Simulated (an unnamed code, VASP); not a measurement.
**Two plane-wave programs on SiO2**

```
CELL_PARAMETERS angstrom
7.16000 0.00000 0.00000
0.00000 7.16000 0.00000
0.00000 0.00000 7.16000
ATOMIC_POSITIONS crystal
Si 0.25500 0.25500 0.25500
Si 0.24500 0.74500 0.75500
Si 0.75500 0.24500 0.74500
Si 0.74500 0.75500 0.24500
Si 0.99200 0.99200 0.99200
Si 0.50800 0.00800 0.49200
Si 0.49200 0.50800 0.00800
Si 0.00800 0.49200 0.50800
O 0.12500 0.12500 0.12500
O 0.37500 0.87500 0.62500
O 0.62500 0.37500 0.87500
O 0.87500 0.62500 0.37500
O 0.66000 0.66000 0.06200
O 0.84000 0.34000 0.56200
O 0.16000 0.84000 0.93800
O 0.34000 0.16000 0.43800
O 0.06200 0.66000 0.66000
O 0.56200 0.84000 0.34000
O 0.93800 0.16000 0.84000
O 0.43800 0.34000 0.16000
O 0.66000 0.06200 0.66000
O 0.34000 0.56200 0.84000
O 0.84000 0.93800 0.16000
O 0.16000 0.43800 0.34000
```

Alike in both runs: task relaxation of the atoms; functional PBE; k mesh 4 × 4 × 4; occupations fermi-dirac, width 0.02 eV; no spin polarisation.

|  | VASP | unnamed code |
| --- | --- | --- |
| version | VASP 6.6.1 | unnamed code |
| potentials or method | VASP PAW PBE potentials, release 64 (Si, O) | plane-wave PAW, scalar-relativistic |
| plane-wave cutoff (eV) | 520 | 420 |
| valence electrons in the cell | 128 | 128 |

The unnamed code gave:

| Property | Result |
| --- | --- |
| gap on the k mesh at the Fermi level, each at its own relaxed structure (eV) | 5.68 |

Task: What did VASP give for the same quantities?

Result: gap on the k mesh at the Fermi level, each at its own relaxed structure (eV): 5.67.

The unnamed code's warnings: stress scf threshold loose.

Time and hardware:

|  | VASP | unnamed code |
| --- | --- | --- |
| wall time | not given | 21 s |
| run on | 4 cores (one MPI rank each) | 4 threads |
| processor | Intel Xeon Platinum 8488C (Sapphire Rapids) | Intel Xeon 6975P-C (Granite Rapids) |
| launch command | `mpirun -np 4 vasp_std > vasp.out` | `dft run input.yaml --threads 4 --pin off --max-ram 8192MiB --backend cpu --events-out ev --progress --plain --runs-dir out` |

Each time is that of a single run on a host shared with other jobs, which can slow it. The unnamed code's time covers its whole relaxation, of 5 steps. The unnamed code was a development build. These times show the scale of the cost.
